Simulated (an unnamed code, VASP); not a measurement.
## One calculation of Ta2N, two programs

```xyz
9
Lattice="5.2966 0.0000 0.0000 -2.6483 4.5870 0.0000 0.0000 0.0000 4.9392" Properties=species:S:1:pos:R:3 pbc="T T T"
Ta    1.7647    3.0566    3.7223
Ta   -0.8836    1.5304    3.7223
Ta    1.7671    0.0000    3.7223
Ta    0.8836    1.5304    1.2169
Ta   -1.7647    3.0566    1.2169
Ta    3.5294    0.0000    1.2169
N     2.6483    1.5290    2.4696
N     0.0000    3.0580    2.4696
N     0.0000    0.0000    0.0000
```

Alike in both runs: task relaxation of cell and atoms; functional LDA; k mesh 6 × 6 × 4; occupations gaussian, width 0.1 eV; no spin polarisation.

|  | VASP | unnamed code |
| --- | --- | --- |
| version | VASP 6.6.1 | unnamed code |
| potentials or method | VASP PAW LDA potentials, release 64 (Ta_pv, N) | scalar-relativistic, plane waves, PAW |
| plane-wave cutoff (eV) | 600 | 420 |
| valence electrons in the cell | 81 | 93 |

```tsv
	VASP	unnamed code	unnamed code less VASP
gap on the k mesh at the Fermi level, each at its own relaxed structure (eV)	none	none	-
relaxed volume (Å³/atom)	12.90	12.85	-0.050
relaxed length of the cell vector where the two differ most in proportion (Å)	5.240	5.233	-0.0070
```

LDA's correlation is that of Perdew and Zunger in VASP and of Perdew and Wang (1992) in the unnamed code. A gap of «none» marks a metal or a gap that the smearing closes. VASP's potentials hold 81 valence electrons a cell and the unnamed code's 93, so a difference there can come from the potentials and not from the codes.

Neither program's run includes spin-orbit coupling.

Cost of the runs:

|  | VASP | unnamed code |
| --- | --- | --- |
| wall time | not given | 56 s |
| run on | 1 core | 2 threads |
| processor | Intel Xeon Platinum 8259CL (Skylake/Cascade Lake) | Intel Xeon at 2.5 GHz (Skylake/Cascade Lake) |
| launch command | `mpirun -np 1 vasp_std > vasp.out` | `dft run input.yaml --threads 2 --pin off --max-ram 6144MiB --backend cpu --events-out ev --progress --plain --runs-dir out` |

Each time is that of a single run on a shared host, so it is rough. The unnamed code's time covers its whole relaxation, of 5 steps. The unnamed code was a development build. These times show the scale of the cost.
